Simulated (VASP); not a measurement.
A run of VASP 6.6.1 is set up as follows.

File INCAR:

```
PREC     = Accurate       # precision mode
ENCUT    = 500            # plane-wave cutoff, eV
EDIFF    = 1E-6           # SCF threshold, eV
ISMEAR   = 0              # smearing method
SIGMA    = 0.1            # smearing width, eV
LREAL    = False          # projectors in reciprocal space
LASPH    = True           # aspherical terms in the spheres
NELM     = 120            # most SCF steps
ALGO     = Normal         # electronic algorithm
ISIF     = 2              # what is computed and relaxed
LWAVE    = False          # write WAVECAR
LCHARG   = False          # write CHGCAR
GGA      = PE             # functional
NBANDS   = 18             # bands
GGA_COMPAT= False
```

File KPOINTS:

```
regular mesh
0
Gamma
  10 10 10
```

POSCAR

```
RbNa2
1.0
    0.0000000000      4.6355990902      4.6355990902
    4.6355990902      0.0000000000      4.6355990902
    4.6355990902      4.6355990902      0.0000000000
Rb Na
1 2
Direct
    0.5000000000      0.5000000000      0.5000000000
    0.7500000000      0.7500000000      0.7500000000
    0.2500000000      0.2500000000      0.2500000000
```

Potentials or basis: VASP PAW PBE potentials, release 64 (Rb_sv, Na_pv).

Command:

```console
$ cat potpaw_PBE.64/Rb_sv/POTCAR potpaw_PBE.64/Na_pv/POTCAR > POTCAR
$ mpirun -np 1 vasp_std > vasp.out
```

(1) What does it give for the pressure?

(2) Predict the band gap on the k mesh.

Answers

(1) 0.0 GPa.

(2) zero (an odd number of electrons rules out a gap without spin polarisation).

Timing: the PBE single point behind this (3 atoms in its input) took 2 min on one MPI rank of Intel Xeon (Emerald Rapids). The host was shared with other jobs.
